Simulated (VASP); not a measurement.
# AgAu3 (Pm-3m) in VASP: further runs

Runs on AgAu3. Level: LDA. Tasks: relaxation of volume and atoms at fixed shape, single point.

Everything below comes from runs of VASP 6.6.1. Logs are shortened: lines on timing, memory, paths and dates and some standing lists are left out, and cuts for length are marked.

## (1) The cell of the first run

It takes space group Pm-3m (No. 221, cubic). Conventional cell: a = 4.122 Å, b = 4.122 Å, c = 4.122 Å, α = 90.00°, β = 90.00°, γ = 90.00°. Within 3.8 Å of Ag (site symmetry m-3m) lie 12 Au at 2.91 Å. Au (site symmetry 4/mmm) has 4 Ag at 2.91 Å and 8 Au at 2.91 Å within 3.8 Å.

## (2) Relaxation of volume and atoms at fixed shape, LDA

The input, INCAR:

```
PREC = Accurate
ENCUT = 500
EDIFF = 1E-7
ISMEAR = 1
SIGMA = 0.05
LREAL = False
LASPH = True
NELM = 120
ALGO = Normal
ISIF = 8
LWAVE = False
LCHARG = False
IBRION = 2
NSW = 60
EDIFFG = -0.02
GGA_COMPAT = False
NELMIN = 4
```

The input, KPOINTS:

```
regular mesh
0
Gamma
  6 6 6
```

The input, POSCAR:

```
AgAu3
1.0
    4.1216320000      0.0000000000      0.0000000000
    0.0000000000      4.1216320000      0.0000000000
    0.0000000000      0.0000000000      4.1216320000
Ag Au
1 3
Direct
    0.5000000000      0.5000000000      0.5000000000
    0.5000000000      0.0000000000      0.0000000000
    0.0000000000      0.5000000000      0.0000000000
    0.0000000000      0.0000000000      0.5000000000
```

Potentials or basis: VASP PAW LDA potentials, release 64 (Ag, Au).

The run is started by

```console
> cat potpaw_LDA.64/Ag/POTCAR potpaw_LDA.64/Au/POTCAR > POTCAR
> mpirun -np 1 vasp_std > vasp.out
```

OUTCAR:

```text
PREC = Accurate
   ENCUT = 500
   EDIFF = 1E-7
   ISMEAR = 1
   LREAL = False
   LASPH = True
   NELM = 120
   ISIF = 8
   IBRION = 2
   NSW = 60
   EDIFFG = -0.02
   NELMIN = 4

 ion  position               nearest neighbor table
   1  0.500  0.500  0.500-   2 2.91   3 2.91   4 2.91   2 2.91   3 2.91   2 2.91   4 2.91   2 2.91
                             3 2.91   4 2.91   3 2.91   4 2.91
   2  0.500  0.000  0.000-   1 2.91   3 2.91   4 2.91   1 2.91   4 2.91   1 2.91   3 2.91   1 2.91
                             3 2.91   4 2.91   4 2.91   3 2.91
   3  0.000  0.500  0.000-   1 2.91   2 2.91   4 2.91   1 2.91   4 2.91   2 2.91   4 2.91   4 2.91
                             1 2.91   2 2.91   1 2.91   2 2.91
   4  0.000  0.000  0.500-   1 2.91   2 2.91   3 2.91   2 2.91   3 2.91   1 2.91   3 2.91   3 2.91
                             1 2.91   2 2.91   2 2.91   1 2.91

  LATTYP: Found a simple cubic cell.
 ALAT       =     4.1216320000

  Lattice vectors:

 A1 = (   4.1216320000,   0.0000000000,   0.0000000000)
 A2 = (   0.0000000000,   4.1216320000,   0.0000000000)
 A3 = (   0.0000000000,   0.0000000000,   4.1216320000)

Analysis of symmetry for initial positions (statically):
=====================================================================
 Subroutine PRICEL returns:
 Original cell was already a primitive cell.

 Routine SETGRP: Setting up the symmetry group for a
 simple cubic supercell.

 Subroutine GETGRP returns: Found 48 space group operations
 (whereof 48 operations were pure point group operations)
 out of a pool of 48 trial point group operations.

The static configuration has the point symmetry O_h .

Analysis of symmetry for dynamics (positions and initial velocities):
=====================================================================
 Subroutine PRICEL returns:
 Original cell was already a primitive cell.

 Routine SETGRP: Setting up the symmetry group for a
 simple cubic supercell.

 Subroutine GETGRP returns: Found 48 space group operations
 (whereof 48 operations were pure point group operations)
 out of a pool of 48 trial point group operations.

The dynamic configuration has the point symmetry O_h .

 Subroutine INISYM returns: Found 48 space group operations
 (whereof 48 operations are pure point group operations),
 and found     1 'primitive' translations

----------------------------------------------------------------------------------------

                                     Primitive cell

  volume of cell :      70.0177

  direct lattice vectors                    reciprocal lattice vectors
     4.121632000  0.000000000  0.000000000     0.242622340  0.000000000  0.000000000
     0.000000000  4.121632000  0.000000000     0.000000000  0.242622340  0.000000000
     0.000000000  0.000000000  4.121632000     0.000000000  0.000000000  0.242622340

  length of vectors
     4.121632000  4.121632000  4.121632000     0.242622340  0.242622340  0.242622340

  position of ions in fractional coordinates (direct lattice)
     0.500000000  0.500000000  0.500000000
     0.500000000  0.000000000  0.000000000
     0.000000000  0.500000000  0.000000000
     0.000000000  0.000000000  0.500000000

  ion indices of the primitive-cell ions
   primitive index   ion index
                 1           1
                 2           2
                 3           3
                 4           4

----------------------------------------------------------------------------------------

 KPOINTS: regular mesh

Automatic generation of k-mesh.
 Grid dimensions read from file:
 generate k-points for:    6    6    6

 Generating k-lattice:

  Cartesian coordinates                     Fractional coordinates (reciprocal lattice)
     0.040437057  0.000000000  0.000000000     0.166666667  0.000000000  0.000000000
     0.000000000  0.040437057  0.000000000     0.000000000  0.166666667  0.000000000
     0.000000000  0.000000000  0.040437057     0.000000000  0.000000000  0.166666667

  Length of vectors
     0.040437057  0.040437057  0.040437057

  Shift w.r.t. Gamma in fractional coordinates (k-lattice)
     0.000000000  0.000000000  0.000000000

 Subroutine IBZKPT returns following result:
 ===========================================

 Found     20 irreducible k-points:

 Following reciprocal coordinates:
            Coordinates               Weight
  0.000000  0.000000  0.000000      1.000000
  0.166667  0.000000  0.000000      6.000000
  0.333333  0.000000  0.000000      6.000000
  0.500000  0.000000  0.000000      3.000000
  0.166667  0.166667  0.000000     12.000000
  0.333333  0.166667  0.000000     24.000000
[... 12 lines left out ...]
  0.500000  0.500000  0.333333      6.000000
  0.500000  0.500000  0.500000      1.000000
   k-points           NKPTS =     20   k-points in BZ     NKDIM =     20   number of bands    NBANDS=     26
   number of dos      NEDOS =    301   number of ions     NIONS =      4
   total plane-waves  NPLWV =  27000
   dimension x,y,z NGX =    30 NGY =   30 NGZ =   30
   dimension x,y,z NGXF=    60 NGYF=   60 NGZF=   60
   ions per type =               1   3
   NGX,Y,Z   is equivalent  to a cutoff of  12.10, 12.10, 12.10 a.u.
   NGXF,Y,Z  is equivalent  to a cutoff of  24.20, 24.20, 24.20 a.u.
 SYSTEM =  unknown system
   PREC   = accura    normal or accurate (medium, high low for compatibility)
   ISTART =      0    job   : 0-new  1-cont  2-samecut
   ICHARG =      2    charge: 1-file 2-atom 10-const
   ISPIN  =      1    spin polarized calculation?
   LNONCOLLINEAR =      F non collinear calculations
   LSORBIT =      F    spin-orbit coupling
   LASPH  =      T    aspherical Exc in radial PAW
   ENCUT  =  500.0 eV  36.75 Ry    6.06 a.u.   7.51  7.51  7.51*2*pi/ulx,y,z
   NELM   =    120;   NELMIN=  4; NELMDL= -5     # of ELM steps
   EDIFF  = 0.1E-06   stopping-criterion for ELM
   LREAL  =      F    real-space projection
   EDIFFG = -.2E-01   stopping-criterion for IOM
   NSW    =     60    number of steps for IOM
   IBRION =      2    ionic relax: 0-MD 1-quasi-New 2-CG
   NFREE  =      1    steps in history (QN), initial steepest desc. (CG)
   ISIF   =      8    stress and relaxation
   ISYM   =      2    0-nonsym 1-usesym 2-fastsym
   POTIM  = 0.5000    time-step for ionic-motion
   TEBEG  =    0.0;   TEEND  =   0.0 temperature during run
   PSTRESS=    0.0 pullay stress
   NELECT =      44.0000    total number of electrons
   NUPDOWN=      -1.0000    fix difference up-down
   EMIN   =  10.00;   EMAX   =-10.00  energy-range for DOS
   EFERMI =   0.00;   METHOD = LEGACY
   ISMEAR =     1;   SIGMA  =   0.05  broadening in eV -4-tet -1-fermi 0-gaus
   EFERMI_NEDOS =   21; number of points for ismear=-14 and -15
   IALGO  =     38    algorithm
   IMIX   =      4    mixing-type and parameters
     AMIX     =   0.40;   BMIX     =  1.00
     AMIX_MAG =   1.60;   BMIX_MAG =  1.00
  volume/ion in A,a.u.               =      17.50       118.13
  Fermi-wavevector in a.u.,A,eV,Ry     =   1.402243  2.649854 26.752925  1.966284
  Thomas-Fermi vector in A             =   2.525024
   LORBIT       =      0    0 simple, 1 ext, 2 COOP (PROOUT), +10 PAW based schemes
   GGA     = CA    functional components
   LHFCALC =     F    Hartree Fock is set to
   AEXX    =    0.0000 exact exchange contribution
   IVDW    =     0    specifies the selected vdW correction
   LEPSILON=     F    determine dielectric tensor
   LRPA    =     F    only Hartree local field effects (RPA)
 conjugate gradient relaxation of ions
 non-spin polarized calculation
 Methfessel and Paxton  Order N= 1 SIGMA  =   0.05
  energy-cutoff  :      500.00
  volume of cell :       70.02
 maximum number of plane-waves:      1800
   NGX = 15   NGY = 15   NGZ = 15

--------------------------------------- Ionic step        1  -------------------------------------------

 number of electron      43.9999998 magnetization

 Free energy of the ion-electron system (eV)
  ---------------------------------------------------
  ext. energy  EPLUGINS =         0.00000000
  ---------------------------------------------------
  free energy    TOTEN  =       -17.13833747 eV

  energy without entropy =      -17.13694199  energy(sigma->0) =      -17.13787231

------------------------ aborting loop because EDIFF is reached ----------------------------------------

  FORCE on cell =-STRESS in cart. coord.  units (eV):
  Direction    XX          YY          ZZ          XY          YZ          ZX
  --------------------------------------------------------------------------------------
  -------------------------------------------------------------------------------------
  Total       -4.1071656     -4.1071656     -4.1071656      0.0000000     -0.0000000      0.0000000
  in kB      -93.9821015    -93.9821015    -93.9821015      0.0000000     -0.0000000      0.0000000
  external PRESSURE =     -93.9821015 kB  Pullay stress =       0.0000000 kB
[... 23 lines left out ...]
  energy  without entropy=      -17.1369419904  energy(sigma->0) =      -17.13787231

--------------------------------------- Ionic step        2  -------------------------------------------

 number of electron      44.0000014 magnetization

 E-fermi :  11.2256     XC(G=0): -13.6299

 val. band max:       11.2188841903   @ k =   0.5000   0.5000   0.0000
 cond. band min:      11.2693281439   @ k =   0.3333   0.3333   0.0000
 fundamental gap:      0.0504439535
 Fermi energy:        11.2255897181

 k-point     1 :       0.0000    0.0000    0.0000
  band No.  band energies     occupation
      1       0.4128      2.00000
      2       3.0162      2.00000
      3       3.1401      2.00000
      4       3.1401      2.00000
      5       3.4121      2.00000
      6       3.4121      2.00000
[... 642 lines left out ...]
  energy  without entropy=      -17.2695877981  energy(sigma->0) =      -17.27117000

--------------------------------------- Ionic step        4  -------------------------------------------

 number of electron      43.9999991 magnetization

 Free energy of the ion-electron system (eV)
  ---------------------------------------------------
  ext. energy  EPLUGINS =         0.00000000
  ---------------------------------------------------
  free energy    TOTEN  =       -17.27203628 eV

  energy without entropy =      -17.26966307  energy(sigma->0) =      -17.27124521

 E-fermi :   9.5465     XC(G=0): -13.0956

 val. band max:        9.5410924982   @ k =   0.3333   0.3333   0.0000
 cond. band min:       9.6963478425   @ k =   0.3333   0.3333   0.1667
 fundamental gap:      0.1552553443
 Fermi energy:         9.5464550484

 k-point     1 :       0.0000    0.0000    0.0000
  band No.  band energies     occupation
      1      -0.2302      2.00000
      2       2.3274      2.00000
      3       2.4010      2.00000
      4       2.4010      2.00000
      5       2.6460      2.00000
      6       2.6460      2.00000
[... 600 lines left out ...]
  FREE ENERGIE OF THE ION-ELECTRON SYSTEM (eV)
  ---------------------------------------------------
  free  energy   TOTEN  =       -17.2720362814 eV

  energy  without entropy=      -17.2696630695  energy(sigma->0) =      -17.27124521

 reached required accuracy - stopping structural energy minimisation
```

It used 99 s of CPU time on 1 thread of Intel Xeon 8481C, on a shared host.

Results:

| Property | Result |
| --- | --- |
| Free energy | -17.2720 eV |
| Relaxed volume | 16.44 Å³/atom |
| Relaxed cell | a = 4.037 Å, b = 4.037 Å, c = 4.037 Å, α = 90.00°, β = 90.00°, γ = 90.00° |
| Space group after relaxing (to 0.1 Å) | Pm-3m (No. 221) |
| Energy gained by relaxing | 33.4 meV/atom |
| Ionic steps | 4 |
| Pressure after relaxing | 0.0 GPa |
| Band gap on the k mesh | zero (bands 22 and 23 overlap by 2.08 eV) |

The path:
```csv
step,energy change (eV),largest force (eV/Å),pressure (GPa),volume (Å³)
1,0.0000,0.0000,-9.40,70.02
2,0.1983,0.0000,20.83,60.12
3,-0.1336,0.0000,-0.25,65.86
4,-0.1337,0.0000,-0.04,65.78
```

Final structure:
```xyz
4
Lattice="4.0367 0.0000 0.0000 0.0000 4.0367 0.0000 0.0000 0.0000 4.0367" Properties=species:S:1:pos:R:3 pbc="T T T"
Ag    2.0184    2.0184    2.0184
Au    2.0184    0.0000    0.0000
Au    0.0000    2.0184    0.0000
Au    0.0000    0.0000    2.0184
```

Caveat: spin-orbit coupling is left out, which moves the levels of the heavy elements.

## (3) Single point, LDA

This run uses another cell than the first one, of 16.41 Å³/atom.

The input, INCAR:

```
PREC = Accurate ; ENCUT = 500
EDIFF = 1E-6 ; ISMEAR = 1
SIGMA = 0.05 ; LREAL = False
LASPH = True ; NELM = 120
ALGO = Normal ; ISIF = 2
LWAVE = False ; LCHARG = False
GGA = CA ; NBANDS = 30
GGA_COMPAT = False
```

KPOINTS is that of step 2.

The input, POSCAR:

```
AgAu3
1.0
    4.0337866715      0.0000000000      0.0000000000
    0.0000000000      4.0337866715      0.0000000000
    0.0000000000      0.0000000000      4.0337866715
Ag Au
1 3
Direct
    0.5000000000      0.5000000000      0.5000000000
    0.5000000000      0.0000000000      0.0000000000
    0.0000000000      0.5000000000      0.0000000000
    0.0000000000      0.0000000000      0.5000000000
```

Potentials or basis: VASP PAW LDA potentials, release 64 (Ag, Au).

The run is started by

```console
> cat potpaw_LDA.64/Ag/POTCAR potpaw_LDA.64/Au/POTCAR > POTCAR
> mpirun -np 1 vasp_std > vasp.out
```

Run time: 22 s. Hardware: 1 thread of Intel Xeon 8481C, shared host; peak memory 0.17 GiB.

The run converged. Its results:

- Free energy: -17.2688 eV
- Pressure: 0.3 GPa
- Band gap on the k mesh: zero (bands 22 and 23 overlap by 2.09 eV)

Levels at points of the mesh, in eV from the Fermi level:
| k point | band 19 | band 20 | band 21 | band 22 | band 23 | band 24 | band 25 | band 26 |
| --- | --- | --- | --- | --- | --- | --- | --- | --- |
| (0.00, 0.00, 0.00) | -1.62 | -1.62 | -1.62 | 1.06 | 1.06 | 1.06 | 5.82 | 5.82 |
| (0.50, 0.00, 0.00) | -3.02 | -2.64 | -2.15 | -1.62 | 5.02 | 5.94 | 6.09 | 6.09 |
| (0.50, 0.50, 0.00) | -3.28 | -3.22 | -0.91 | -0.18 | -0.18 | -0.01 | 8.67 | 8.93 |
| (0.50, 0.50, 0.50) | -1.95 | -1.95 | -1.10 | -0.94 | -0.94 | -0.94 | 2.97 | 2.97 |

Caveat: spin-orbit coupling is left out, which moves the levels of the heavy elements.

The gap in the log of VASP goes by the Fermi energy; the results here count the filled bands.